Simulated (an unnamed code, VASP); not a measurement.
**SiC: VASP beside the unnamed code**

```
Si C
1.0
     5.75299    0.00000    0.00000
     0.00000    4.01923    0.00000
     0.00000    0.00000    2.87892
Si C
4 4
Cartesian
  4.3147 0.0000 1.4395
  0.0000 2.0096 0.0000
  1.4382 0.0000 1.4394
  2.8765 2.0096 0.0000
  4.3147 2.0096 1.4395
  0.0000 0.0000 0.0000
  1.4382 2.0096 1.4394
  2.8765 0.0000 0.0000
```

Alike in both runs: functional PBE; k mesh 4 × 6 × 6; occupations gaussian, width 0.1 eV; no spin polarisation.

The unnamed code relaxed the structure, and its values are those at the end. VASP's run is a single point on that final structure, the one shown.

|  | VASP | unnamed code |
| --- | --- | --- |
| version | VASP 6.6.1 | unnamed code |
| potentials or method | VASP PAW PBE potentials, release 64 (Si, C) | scalar-relativistic, plane waves, PAW |
| plane-wave cutoff (eV) | 520 | 420 |
| valence electrons in the cell | 32 | 32 |

```csv
,VASP,unnamed code,unnamed code less VASP
gap on the k mesh at the Fermi level (eV),none,none,-
pressure (GPa),0.3,0.1,-0.17
```

A gap of «none» marks a metal or a gap that the smearing closes.

The k mesh is coarse, so the values compare programs but aren't converged.

Time and hardware:

- unnamed code: 39 s of wall time on 1 thread of an Arm Neoverse V2, started by `dft run input.yaml --threads 1 --pin off --max-ram 2560MiB --backend cpu --events-out ev --progress --plain --runs-dir out`.

Each run was timed once on a host shared with other jobs, which can slow it. The unnamed code's time covers its whole relaxation, of 10 steps. The unnamed code was a development build. These times show the scale of the cost.
